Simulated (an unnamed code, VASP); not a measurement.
## Si2Mo in VASP and in the unnamed code

INCAR

```
PREC = Accurate
ENCUT = 520
EDIFF = 1E-7
ISMEAR = 0
SIGMA = 0.15
LREAL = False
LASPH = True
NELM = 80
ALGO = Normal
ISIF = 2
LWAVE = False
LCHARG = False
GGA = PS
NBANDS = 18
```

Contents of KPOINTS:

```
regular mesh
0
Gamma
  18 18 18
```

Contents of POSCAR:

```
Si2Mo
1.0
   -1.5818831369      1.5818831369      3.8784485199
    1.5818831369     -1.5818831369      3.8784485199
    1.5818831369      1.5818831369     -3.8784485199
Si Mo
2 1
Direct
    0.3350567058      0.2964389858     -0.0386177200
    0.6649432942      0.6263255742     -0.0386177200
    0.0000000000      0.0226071634      0.0226071634
```

Input for the unnamed code:

```yaml
crystal:
  lattice:
    - [-1.5818831369, 1.5818831369, 3.8784485199]
    - [1.5818831369, -1.5818831369, 3.8784485199]
    - [1.5818831369, 1.5818831369, -3.8784485199]
  atoms:
    - { symbol: Si, position: [0.3350567058, 0.2964389858, -0.03861772] }
    - { symbol: Si, position: [0.6649432942, 0.6263255742, -0.03861772] }
    - { symbol: Mo, position: [0.0, 0.0226071634, 0.0226071634] }
basis:
  ecutwfc: 420
kpoints:
  mp_grid: { grid: [18, 18, 18] }
hamiltonian:
  xc: pbesol
  pseudopotentials: { kind: paw, paw: { folder: soft_1 } }
scf:
  occupations: { method: gaussian, width: 0.15 }
output:
  forces: true
  stress: true
  eigenvalues: true
```

Change from the starting cell: mode 4 frozen in at -0.123 Å, equal normal strain along x, y and z -0.0083.

Alike in both runs: task single point; functional PBEsol; k mesh 18 × 18 × 18; occupations gaussian, width 0.15 eV; no spin polarisation.

|  | VASP | unnamed code |
| --- | --- | --- |
| version | VASP 6.6.1 | unnamed code |
| potentials or method | VASP PAW PBE potentials, release 64 (Si, Mo_sv) | scalar-relativistic, plane waves, PAW |
| plane-wave cutoff (eV) | 520 | 420 |
| valence electrons in the cell | 22 | 22 |

```csv
,VASP,unnamed code,unnamed code less VASP
gap on the k mesh at the Fermi level (eV),none,none,-
pressure (GPa),9.2,8.8,-0.40
"traceless stress, the component that is largest in VASP (GPa)",1.38,1.37,-0.018
rms of the force components (eV/Å),0.906,0.898,-0.0081
```

VASP's potentials were made for PBE, not for PBEsol, and the unnamed code warns of the same on its side. Atom by atom the forces differ by 0.008 eV/Å (rms over components). A gap of «none» marks a metal or a gap that the smearing closes. With one functional, cell and mesh, what is left measures potentials, basis and numerics.

Run times:

- unnamed code: 26 s of wall time on 2 threads of an Arm Neoverse V1, started by `dft run input.yaml --threads 2 --pin off --max-ram 4096MiB --backend cpu --events-out ev --progress --plain --runs-dir out`.

Each run was timed once on a host shared with other jobs, which can slow it. A time includes anything else that the run computed. The unnamed code was a development build.
